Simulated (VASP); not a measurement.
A run of VASP 6.6.1 is set up as follows.

INCAR

```
SYSTEM = Fe
PREC = Accurate
ENCUT = 600
EDIFF = 1E-6
ISMEAR = 0
SIGMA = 0.1
LREAL = .False.
LASPH = .True.
NELM = 200
ALGO = Normal
ISIF = 2
LWAVE = .False.
LCHARG = .True.
ISPIN = 2
MAGMOM = 0
LORBIT = 11
NUPDOWN = 0.0
LMAXMIX = 4
GGA = PE
LELF = .True.
LVHAR = .True.
NBANDS = 14
GGA_COMPAT = .False.
```

File KPOINTS:

```
regular mesh
0
Gamma
  13 13 13
  0 0 0
```

Contents of POSCAR:

```
Fe
1.0
   -1.4550000000      1.4550000000      1.4550000000
    1.4550000000     -1.4550000000      1.4550000000
    1.4550000000      1.4550000000     -1.4550000000
Fe
1
Direct
    0.0000000000      0.0000000000      0.0000000000
```

Potentials or basis: VASP PAW PBE potentials, release 64 (Fe).

The run is started by

```bash
$ cat potpaw_PBE.64/Fe/POTCAR > POTCAR
$ mpirun -np 1 vasp_std > vasp.out
```

Problem. What does it give for the pressure?

Solution. -29.7 GPa.

Caveat: the cell stands under tension; the total moment is fixed, so each spin has its own Fermi level.

Run time: the PBE single point behind this took 25 s of wall time on one MPI rank of Intel Xeon 8481C. The host was shared with other jobs.
